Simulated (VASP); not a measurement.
Set up this calculation in VASP 6.6.1, as the native input.

| Quantity | Value |
| --- | --- |
| Task | single point |
| Functional | r2SCAN |
| Potentials or basis | VASP PAW PBE potentials, release 64 (Al, O, N) |
| Cutoff | 580 eV |
| k mesh | 1 × 1 × 1, shifted |
| Occupations | fermi-dirac, width 0.01 eV |
| Spin | collinear spin |
| Fixed moment | 2 μB |
| Dipole correction | no |
| Further INCAR settings | LREAL = Auto; ALGO = Normal; EDIFF = 1e-06; NBANDS = 88; ISYM = -1 |

The system is Al15N15O (a cell with a defect).

```xyz
31
Lattice="6.2595 0.0000 0.0000 -3.1298 5.4209 0.0000 0.0000 0.0000 10.0348" Properties=species:S:1:pos:R:3 pbc="T T T"
Al    1.5634    0.9123    2.5265
Al    1.5891    0.9013    7.5373
Al   -0.0031    1.8195   10.0390
Al    0.0293    3.6300    2.5280
Al   -1.5413    4.5288    4.9987
Al    0.0041    3.6635    7.5055
Al   -1.5637    4.5243   10.0487
Al    4.6995    0.8803    2.5200
Al    3.1364    1.7956    4.9987
Al    4.6663    0.8946    7.5053
Al    3.1303    1.8187   10.0474
Al    3.1438    3.6147    2.4973
Al    1.6169    4.4887    5.0439
Al    3.1459    3.6176    7.5253
Al    1.5802    4.5192   10.0204
O     1.6389    0.8704    4.3702
N     0.0138    1.8050    1.9263
N     1.5579    0.9162    9.4428
N     0.0092    1.8178    7.1565
N     0.0422    3.8351    4.3704
N    -1.5444    4.5244    1.9095
N    -0.0096    3.6356    9.4275
N    -1.5550    4.5384    6.8995
N     4.5203    0.7558    4.3625
N     3.1392    1.8001    1.9073
N     4.6781    0.9184    9.4262
N     3.1283    1.8058    6.8984
N     3.1611    3.6043    4.4064
N     1.6034    4.5008    1.8655
N     3.1362    3.6213    9.4214
N     1.5974    4.5121    6.9472
```

The input as run:

POSCAR

```
Al15N15O
1.0
    6.2595139128      0.0000000578      0.0000000000
   -3.1297570064      5.4208980350      0.0000000000
    0.0000000000      0.0000000000     10.0348065929
Al O N
15 1 15
Direct
    0.3339123700      0.1683017992      0.2517760653
    0.3369962538      0.1662624986      0.7511146094
    0.1673217816      0.3356418600      1.0004185717
    0.3394946178      0.6696261838      0.2519266011
    0.1714818985      0.8354260642      0.4981343105
    0.3385648802      0.6758112994      0.7479443661
    0.1674906658      0.8345954502      1.0013803471
    0.8319788204      0.1623902144      0.2511249514
    0.6666813708      0.3312279909      0.4981366178
    0.8279957909      0.1650329078      0.7479241854
    0.6678430969      0.3355040977      1.0012595450
    0.8356523230      0.6668119464      0.2488670967
    0.6723335846      0.8280449909      0.5026429269
    0.8362514119      0.6673505938      0.7499191325
    0.6692843441      0.8336600718      0.9985635010
    0.3421019446      0.1605606455      0.4355078901
    0.1686986652      0.3329767867      0.1919601989
    0.3333924846      0.1690216697      0.9410079279
    0.1691380471      0.3353294953      0.7131641186
    0.3604773826      0.7074748495      0.4355281947
    0.1705840247      0.8346176298      0.1902835411
    0.3338025572      0.6706717197      0.9394790527
    0.1701864441      0.8372068129      0.6875606974
    0.7918554301      0.1394290852      0.4347417525
    0.6675407678      0.3320620667      0.1900639470
    0.8320667517      0.1694248910      0.9393481059
    0.6663166284      0.3331140323      0.6874519781
    0.8374463185      0.6648825370      0.4391098872
    0.6712807706      0.8302606451      0.1859020779
    0.8350366416      0.6680176350      0.9388764086
    0.6713684571      0.8323485204      0.6923063384
```

INCAR.step1

```
SYSTEM = Al15N15O
ALGO = Normal
EDIFF = 1E-5
ENCUT = 580
GGA = PE
GGA_COMPAT = .False.
ISMEAR = -1
ISPIN = 2
ISYM = -1
LASPH = .True.
LCHARG = .False.
LREAL = Auto
LWAVE = .True.
MAGMOM = 0 0 0 0 0 0 0 0 0 0 0 0 0 0 0 0.02 0.03 0.04 0.63 0.35 0.01 0.05 0 0.38 0.01 0.06 0 0.01 0 0 0
NBANDS = 88
NELM = 200
NUPDOWN = 2.0
PREC = Accurate
SIGMA = 0.01
```

INCAR.step2

```
SYSTEM = Al15N15O
ALGO = Normal
EDIFF = 1E-6
ENCUT = 580
GGA_COMPAT = .False.
ISIF = 2
ISMEAR = -1
ISPIN = 2
ISTART = 1
ISYM = -1
LASPH = .True.
LCHARG = .False.
LMIXTAU = .True.
LORBIT = 11
LREAL = Auto
LWAVE = .False.
MAGMOM = 0 0 0 0 0 0 0 0 0 0 0 0 0 0 0 0.02 0.03 0.04 0.63 0.35 0.01 0.05 0 0.38 0.01 0.06 0 0.01 0 0 0
METAGGA = R2SCAN
NBANDS = 88
NELM = 200
NUPDOWN = 2.0
PREC = Accurate
SIGMA = 0.01
```

KPOINTS

```
explicit points
1
Reciprocal
  0.25000000   0.25000000   0.25000000 1
```

Potentials or basis: VASP PAW PBE potentials, release 64 (Al, O, N).

Command:

```sh
$ cat potpaw_PBE.64/Al/POTCAR potpaw_PBE.64/O/POTCAR potpaw_PBE.64/N/POTCAR > POTCAR
$ cp INCAR.step1 INCAR
$ mpirun -np 1 vasp_std > vasp.out
$ cp INCAR.step2 INCAR
$ mpirun -np 1 vasp_std > vasp.out
```

It gave:

```yaml
Pressure: -4.1 GPa
Largest_force: 0.252 eV/Å
Net_moment: 2.00 μB per cell
Site_moments: Al -0.00, -0.01, +0.00 (each value once); O +0.02; N +0.02, +0.04, +0.55, +0.31, +0.01, +0.05, +0.00, +0.34, -0.00 (each value once) μB
Valence_electrons_inside_the_program's_atomic_spheres: Al 0.79, 0.82, 0.80, 0.81, 0.84 (each value once); O 5.14; N 3.86, 3.87, 3.75, 3.81, 3.88, 3.89 (each value once)
```

Caveat: the PAW data sets were made with another functional, which shifts forces and pressure a little; the total moment is fixed, so each spin has its own Fermi level and the state may be an excited one.

It took 5.3 min on 1 thread of Intel(R) Xeon(R) 6975P-C (Granite Rapids), on a shared host, peak memory 0.73 GiB.
